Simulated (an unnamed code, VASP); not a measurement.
**BeH2 in VASP and in the unnamed code**

File POSCAR:

```
BeH2
1.0
    0.0000000000      2.1171140000      2.1171140000
    2.1171140000      0.0000000000      2.1171140000
    2.1171140000      2.1171140000      0.0000000000
Be H
1 2
Direct
    0.0000000000      0.0000000000      0.0000000000
    0.2500000000      0.2500000000      0.2500000000
    0.7500000000      0.7500000000      0.7500000000
```

The input INCAR.step1:

```
SYSTEM = BeH2
PREC = Accurate
ENCUT = 660
ISMEAR = 1
SIGMA = 0.271
LREAL = .False.
LASPH = .True.
NELM = 120
NBANDS = 9
GGA = PE
ALGO = Normal
EDIFF = 1E-5
LWAVE = .True.
LCHARG = .False.
GGA_COMPAT = .False.
```

File INCAR.step2:

```
SYSTEM = BeH2
PREC = Accurate
ENCUT = 660
EDIFF = 1E-6
ISMEAR = 1
SIGMA = 0.271
LREAL = .False.
LASPH = .True.
NELM = 120
ALGO = Normal
ISIF = 2
LWAVE = .False.
LCHARG = .True.
METAGGA = R2SCAN
LMIXTAU = .True.
LELF = .True.
LVHAR = .True.
NBANDS = 9
ISTART = 1
GGA_COMPAT = .False.
```

KPOINTS

```
Automatic mesh
0
Gamma
  10 10 10
  0 0 0
```

Input for the unnamed code:

```yaml
crystal:
  lattice:
    - [0.0, 2.117114, 2.117114]
    - [2.117114, 0.0, 2.117114]
    - [2.117114, 2.117114, 0.0]
  atoms:
    - { symbol: Be, position: [0.0, 0.0, 0.0] }
    - { symbol: H, position: [0.25, 0.25, 0.25] }
    - { symbol: H, position: [0.75, 0.75, 0.75] }
  symmetry: { tolerance: 0.0003 }
kpoints:
  mp_grid: { grid: [10, 10, 10], shift: [0, 0, 0] }
  band_path:
    path:
      - [0.0, 0.0, 0.0]
      - [0.5, 0.0, 0.5]
      - [0.625, 0.25, 0.625]
      - [0.375, 0.375, 0.75]
      - [0.0, 0.0, 0.0]
      - [0.5, 0.5, 0.5]
      - [0.5, 0.25, 0.75]
      - [0.5, 0.0, 0.5]
    npoints: 8
magnetization:
  spin_polarized: false
scf:
  occupations: { method: cold, width: 0.271 }
  lower_state_search: "off"
  max_iter: 200
hamiltonian:
  pseudopotentials: { kind: paw }
  xc: r2scan
basis:
  ecutwfc: 500
  fft_grid_basis: typed
output:
  forces: true
  stress: true
  eigenvalues: true
  bader: true
  populations: true
  elf: true
  write_potential: true
  volumetric_format: npy
  dos:
    e_range: [-12, 8]
    de: 0.05
    projected: { site_lists: { Be: [Be], H: [H] } }
checkpoint:
  read: saved_state
```

Alike in both runs: task single point; functional r2SCAN; k mesh 10 × 10 × 10; no spin polarisation.

```csv
,VASP,unnamed code
version,VASP 6.6.1,unnamed code
potentials or method,"VASP PAW PBE potentials, release 64 (Be, H), cutoff 660 eV",PAW plane waves
occupations,"methfessel-paxton of order 1, width 0.271 eV","cold, width 0.271 eV"
valence electrons in the cell,4,4
```

The unnamed code gave:

```
pressure (GPa) : -14.5
```

Problem. Estimate VASP's values.

Solution. Pressure (GPa): -14.6.

VASP's potentials were made for PBE, not for r2SCAN.
